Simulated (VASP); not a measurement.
Input of a VASP 6.6.1 run:

The input INCAR:

```
PREC     = Accurate       # precision mode
ENCUT    = 600            # plane-wave cutoff, eV
EDIFF    = 1E-6           # SCF threshold, eV
ISMEAR   = 0              # smearing method
SIGMA    = 0.1            # smearing width, eV
LREAL    = False          # projectors in reciprocal space
LASPH    = True           # aspherical terms in the spheres
NELM     = 80             # most SCF steps
ALGO     = Normal         # electronic algorithm
ISIF     = 3              # what is computed and relaxed
LWAVE    = False          # write WAVECAR
LCHARG   = False          # write CHGCAR
GGA      = PE             # functional
IBRION   = 2              # ionic algorithm
NSW      = 90             # ionic steps
EDIFFG   = -0.04          # ionic threshold
```

The input KPOINTS:

```
Automatic mesh
0
Gamma
  4 4 4
```

File POSCAR:

```
ZrV3
1.0
    3.7727498081      0.0000000000      0.0000000000
    0.0000000000      3.7727498081      0.0000000000
    0.0000000000      0.0000000000      3.7727498081
Zr V
1 3
Direct
    0.0000000000      0.0000000000      0.0000000000
    0.0000000000      0.5000000000      0.5000000000
    0.5000000000      0.0000000000      0.5000000000
    0.5000000000      0.5000000000      0.0000000000
```

Potentials or basis: VASP PAW PBE potentials, release 64 (Zr_sv, V_sv).

Run with:

```console
$ cat potpaw_PBE.64/Zr_sv/POTCAR potpaw_PBE.64/V_sv/POTCAR > POTCAR
$ mpirun -np 1 vasp_std > vasp.out
```

Q: Predict the space group after relaxing (to 0.1 Å).

A: Pm-3m (No. 221).

Q: Estimate the relaxed cell.

A: a = 4.017 Å, b = 4.017 Å, c = 4.017 Å, α = 90.00°, β = 90.00°, γ = 90.00°.

Q: Predict the relaxed volume.

A: 16.20 Å³/atom.

Q: Predict the band gap on the k mesh.

A: Zero (an odd number of electrons rules out a gap without spin polarisation).

The path:
| step | energy change (eV) | largest force (eV/Å) | pressure (GPa) | volume (Å³) |
| --- | --- | --- | --- | --- |
| 1 | 0.0000 | 0.0000 | 35.69 | 53.70 |
| 2 | 0.0945 | 0.0000 | -19.74 | 80.45 |
| 3 | -1.0624 | 0.0000 | -0.89 | 65.17 |
| 4 | -1.0636 | 0.0000 | -0.14 | 64.81 |

Caveat: the k points lie up to 0.39 Å⁻¹ apart in the final cell, too coarse for converged energies and pressures of a metal; the volume moved by over 15 % at a fixed basis, so the end points are rough.

The PBE cell relaxation behind this (4 atoms in its input) needed 52 s of wall time on one MPI rank of Intel Xeon 6975P-C (Granite Rapids). The host was shared with other jobs, which can slow a run.
